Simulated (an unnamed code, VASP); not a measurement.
**One calculation of Cd3TeO2, two programs**

Contents of INCAR:

```
  ALGO = Normal
  EDIFF = 1E-6
  ENCUT = 600
  GGA = PE
  GGA_COMPAT = False
  ISIF = 2
  ISMEAR = 0
  LASPH = True
  LCHARG = False
  LREAL = False
  LWAVE = False
  NBANDS = 36
  NELM = 120
  PREC = Accurate
  SIGMA = 0.02
```

KPOINTS

```
k-points
0
Gamma
  6 6 6
```

The input POSCAR:

```
Cd3TeO2
1.0
    3.3312595360      1.9233035899      4.8281055518
   -3.3312595360      1.9233035899      4.8281055518
    0.0000000000     -3.8466071797      4.8281055518
Cd Te O
3 1 2
Direct
    0.5000000000      0.0000000000      0.0000000000
    0.0000000000      0.5000000000      0.0000000000
    0.0000000000      0.0000000000      0.5000000000
    0.0000000000      0.0000000000      0.0000000000
    0.2315582670      0.2315582670      0.2315582670
    0.7684417330      0.7684417330      0.7684417330
```

Input for the unnamed code:

```yaml
crystal:
  lattice:
    - [3.331259536, 1.9233035899, 4.8281055518]
    - [-3.331259536, 1.9233035899, 4.8281055518]
    - [0.0, -3.8466071797, 4.8281055518]
  atoms:
    - { symbol: Cd, position: [0.5, 0.0, 0.0] }
    - { symbol: Cd, position: [0.0, 0.5, 0.0] }
    - { symbol: Cd, position: [0.0, 0.0, 0.5] }
    - { symbol: Te, position: [0.0, 0.0, 0.0] }
    - { symbol: O, position: [0.231558267, 0.231558267, 0.231558267] }
    - { symbol: O, position: [0.768441733, 0.768441733, 0.768441733] }
basis:
  ecutwfc: 420
kpoints:
  mp_grid: { grid: [6, 6, 6] }
hamiltonian:
  xc: pbe
scf:
  occupations: { method: gaussian, width: 0.02 }
  mixing: { preconditioner: ldos }
output:
  forces: true
  eigenvalues: true
  stress: true
```

Alike in both runs: task single point; functional PBE; k mesh 6 × 6 × 6; occupations gaussian, width 0.02 eV; no spin polarisation.

```csv
,VASP,unnamed code
version,VASP 6.6.1,unnamed code
potentials or method,"VASP PAW PBE potentials, release 64 (Cd, Te, O)","scalar-relativistic, plane waves, PAW"
plane-wave cutoff (eV),600,420
valence electrons in the cell,54,88
```

```csv
,VASP,unnamed code,unnamed code less VASP
gap on the k mesh at the Fermi level (eV),0.45,0.46,+0.011
pressure (GPa),0.5,0.0,-0.46
"traceless stress, the component that is largest in VASP (GPa)",-0.20,-0.01,+0.193
rms of the force components (eV/Å),0.054,0.000,-0.0541
```

Atom by atom the forces differ by 0.054 eV/Å (rms over components). VASP's potentials hold 54 valence electrons a cell and the unnamed code's 88, so a difference there can come from the potentials and not from the codes.

Neither program's run includes spin-orbit coupling.

Cost of the runs:

- unnamed code: 5.7 s of wall time on 1 thread of an AMD EPYC 9R45 (Zen 5), started by `dft run input.yaml --threads 1 --pin off --max-ram 2560MiB --backend cpu --events-out ev --progress --plain --runs-dir out`.

Each time is that of a single run on a shared host, so it is rough. A time includes anything else that the run computed. The unnamed code was a development build. These times show the scale of the cost.
